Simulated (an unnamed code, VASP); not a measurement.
Two plane-wave programs on In2S

```
CELL_PARAMETERS angstrom
4.10862 0.00000 0.00000
0.00000 4.10862 0.00000
0.00000 0.00000 4.15452
ATOMIC_POSITIONS crystal
In 0.50000 0.00000 0.74132
In 0.00000 0.50000 0.25868
S 0.00000 0.00000 0.00000
```

Change from the starting cell: species swapped into the Ta2H type (P-4m2, No. 115).

Alike in both runs: task relaxation of cell and atoms; functional PBE; k mesh 4 × 4 × 4; occupations gaussian, width 0.1 eV; no spin polarisation.

|  | VASP | unnamed code |
| --- | --- | --- |
| version | VASP 6.6.1 | unnamed code |
| potentials or method | VASP PAW PBE potentials, release 64 (In_d, S), cutoff 600 eV | scalar-relativistic, plane waves, PAW |
| valence electrons in the cell | 32 | 32 |

The unnamed code gave:

```
gap on the k mesh at the Fermi level, each at its own relaxed structure (eV) : none
relaxed volume (Å³/atom)                                                     : 28.65
relaxed cell length with the largest relative difference (Å)                 : 3.988
```

Question: Which values does VASP return?

Answer: gap on the k mesh at the Fermi level, each at its own relaxed structure (eV): none; relaxed volume (Å³/atom): 28.87; relaxed cell length with the largest relative difference (Å): 4.001.

A gap of «none» marks a metal or a gap that the smearing closes.

The k mesh is coarse, so the values compare programs but aren't converged. Noted on VASP's run: the volume moved by over 15 %.

Run times:

|  | VASP | unnamed code |
| --- | --- | --- |
| wall time | not given | 70 s |
| run on | 1 core | 1 thread |
| processor | Intel Xeon 6975P-C (Granite Rapids) | Arm Neoverse N1 |
| launch command | `mpirun -np 1 vasp_std > vasp.out` | `dft run input.yaml --threads 1 --pin off --max-ram 2048MiB --backend cpu --events-out ev --progress --plain --runs-dir out` |

Each time is that of a single run on a shared host, so it is rough. The unnamed code's time covers its whole relaxation, of 13 steps. The unnamed code was a development build. These times show the scale of the cost.
